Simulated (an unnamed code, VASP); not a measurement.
# Two plane-wave programs on Be2ZnTe2Se

```
CELL_PARAMETERS angstrom
-2.17239 2.17239 6.01092
2.17239 -2.17239 6.01092
2.17239 2.17239 -6.01092
ATOMIC_POSITIONS crystal
Be 0.75000 0.25000 0.50000
Be 0.25000 0.75000 0.50000
Zn 0.50000 0.50000 0.00000
Te 0.36218 0.36218 0.00000
Te 0.63782 0.63782 0.00000
Se 0.00000 0.00000 0.00000
```

Change from the starting cell: species swapped into the LaB2Pt2C type (I4/mmm, No. 139).

Alike in both runs: task relaxation of cell and atoms; functional PBE; k mesh 6 × 6 × 6; occupations gaussian, width 0.1 eV; no spin polarisation.

|  | VASP | unnamed code |
| --- | --- | --- |
| version | VASP 6.6.1 | unnamed code |
| potentials or method | VASP PAW PBE potentials, release 64 (Be, Zn, Te, Se) | scalar-relativistic, plane waves, PAW |
| plane-wave cutoff (eV) | 600 | 420 |
| valence electrons in the cell | 34 | 64 |

The unnamed code gave:

| Quantity | Value |
| --- | --- |
| gap on the k mesh at the Fermi level, each at its own relaxed structure (eV) | none |
| relaxed volume (Å³/atom) | 24.15 |
| relaxed length of the cell vector where the two differ most in proportion (Å) | 10.584 |

What did VASP give for the same quantities?

gap on the k mesh at the Fermi level, each at its own relaxed structure (eV): none; relaxed volume (Å³/atom): 25.22; relaxed length of the cell vector where the two differ most in proportion (Å): 11.082.

A gap of «none» marks a metal or a gap that the smearing closes. VASP's potentials hold 34 valence electrons a cell and the unnamed code's 64, so a difference there can come from the potentials and not from the codes.

Spin-orbit coupling is off throughout. Noted on VASP's run: the volume moved by over 15 %.

Time and hardware:

|  | VASP | unnamed code |
| --- | --- | --- |
| wall time | not given | 8.9 min |
| run on | 1 core | 1 thread |
| processor | Intel Xeon 6975P-C (Granite Rapids) | AMD EPYC (Zen 3) |
| launch command | `mpirun -np 1 vasp_std > vasp.out` | `dft run input.yaml --threads 1 --pin off --max-ram 2560MiB --backend cpu --events-out ev --progress --plain --runs-dir out` |

Each run was timed once on a shared host, so it is rough. The unnamed code's time covers its whole relaxation, of 23 steps. The unnamed code was a development build.
